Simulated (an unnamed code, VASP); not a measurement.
## PbSe: VASP beside the unnamed code

```
Pb Se
1.0
     2.15987    1.24700    3.65283
    -2.15987    1.24700    3.65283
     0.00000   -2.49400    3.65283
Pb Se
1 1
Direct
  0.98132 0.98132 0.98132
  0.51868 0.51868 0.51868
```

Alike in both runs: task relaxation of cell and atoms; functional PBE; k mesh 6 × 6 × 6; occupations gaussian, width 0.1 eV; no spin polarisation.

|  | VASP | unnamed code |
| --- | --- | --- |
| version | VASP 6.6.1 | unnamed code |
| potentials or method | VASP PAW PBE potentials, release 64 (Pb_d, Se) | scalar-relativistic, plane waves, PAW |
| plane-wave cutoff (eV) | 600 | 420 |
| valence electrons in the cell | 20 | 30 |

|  | VASP | unnamed code | unnamed code less VASP |
| --- | --- | --- | --- |
| gap on the k mesh at the Fermi level, each at its own relaxed structure (eV) | 0.48 | 0.44 | -0.043 |
| relaxed volume (Å³/atom) | 30.15 | 29.95 | -0.195 |
| relaxed length of the cell vector where the two differ most in proportion (Å) | 4.401 | 4.392 | -0.0085 |

VASP's potentials hold 20 valence electrons a cell and the unnamed code's 30, so a difference there can come from the potentials and not from the codes.

Spin-orbit coupling is off throughout.

Time and hardware:

- unnamed code: 44 s of wall time on 1 thread of an Arm Neoverse N1, started by `dft run input.yaml --threads 1 --pin off --max-ram 2560MiB --backend cpu --events-out ev --progress --plain --runs-dir out`.

Each run was timed once on a shared host, so it is rough. The unnamed code's time covers its whole relaxation, of 6 steps. The unnamed code was a development build.
